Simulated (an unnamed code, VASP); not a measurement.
# PtSe2: VASP beside the unnamed code

The input INCAR:

```
SYSTEM = PtSe2
PREC = Accurate
ENCUT = 520
EDIFF = 1E-6
ISMEAR = 0
SIGMA = 0.02
LREAL = .False.
LASPH = .True.
NELM = 100
ALGO = Normal
ISIF = 2
LWAVE = .False.
LCHARG = .False.
GGA = PE
IBRION = 2
NSW = 60
EDIFFG = -0.008
```

Contents of KPOINTS:

```
Automatic mesh
0
Gamma
  12 12 4
  0 0 0
```

Contents of POSCAR:

```
PtSe2
1.0
    3.7140438909      0.0000000000      0.0000000000
   -1.8570219455      3.2164563603      0.0000000000
    0.0000000000      0.0000000000      6.4363192797
Pt Se
1 2
Direct
    0.0000000000      0.0000000000      0.0000000000
    0.6666666667      0.3333333333      0.7990307396
    0.3333333333      0.6666666667      0.2009692604
```

Input for the unnamed code:

```yaml
crystal:
  lattice:
    - [3.7140438909, 0.0, 0.0]
    - [-1.8570219455, 3.2164563603, 0.0]
    - [0.0, 0.0, 6.4363192797]
  atoms:
    - { symbol: Pt, position: [0.0, 0.0, 0.0] }
    - { symbol: Se, position: [0.6666666667, 0.3333333333, 0.7990307396] }
    - { symbol: Se, position: [0.3333333333, 0.6666666667, 0.2009692604] }
basis:
  ecutwfc: 420
kpoints:
  mp_grid: { grid: [12, 12, 4] }
hamiltonian:
  xc: pbe
scf:
  occupations: { method: gaussian, width: 0.02 }
output:
  forces: true
  stress: true
  eigenvalues: true
relax:
  adjacent_minimum: "off"
  f_tol: 0.008
  max_steps: 40
```

Change from the starting cell: equal strain along all axes, cell held, atoms relaxed: -1.0 %.

Alike in both runs: task relaxation of the atoms; functional PBE; k mesh 12 × 12 × 4; occupations gaussian, width 0.02 eV; no spin polarisation.

|  | VASP | unnamed code |
| --- | --- | --- |
| version | VASP 6.6.1 | unnamed code |
| potentials or method | VASP PAW PBE potentials, release 64 (Pt, Se) | scalar-relativistic, plane waves, PAW |
| plane-wave cutoff (eV) | 520 | 420 |
| valence electrons in the cell | 22 | 50 |

|  | VASP | unnamed code | unnamed code less VASP |
| --- | --- | --- | --- |
| gap on the k mesh at the Fermi level, each at its own relaxed structure (eV) | 0.89 | 0.90 | +0.011 |

VASP's potentials hold 22 valence electrons a cell and the unnamed code's 50, so a difference there can come from the potentials and not from the codes. The unnamed code's warnings: stress scf threshold loose.

Spin-orbit coupling is off throughout.

Time and hardware:

- unnamed code: 25 s of wall time on 1 thread of an Intel Xeon at 2.7 GHz, started by `dft run input.yaml --threads 1 --pin off --max-ram 2560MiB --backend cpu --events-out ev --progress --plain --runs-dir out`.

Each run was timed once on a shared host, so it is rough. The unnamed code's time covers its whole relaxation, of 4 steps. The unnamed code was a development build. These times show the scale of the cost.
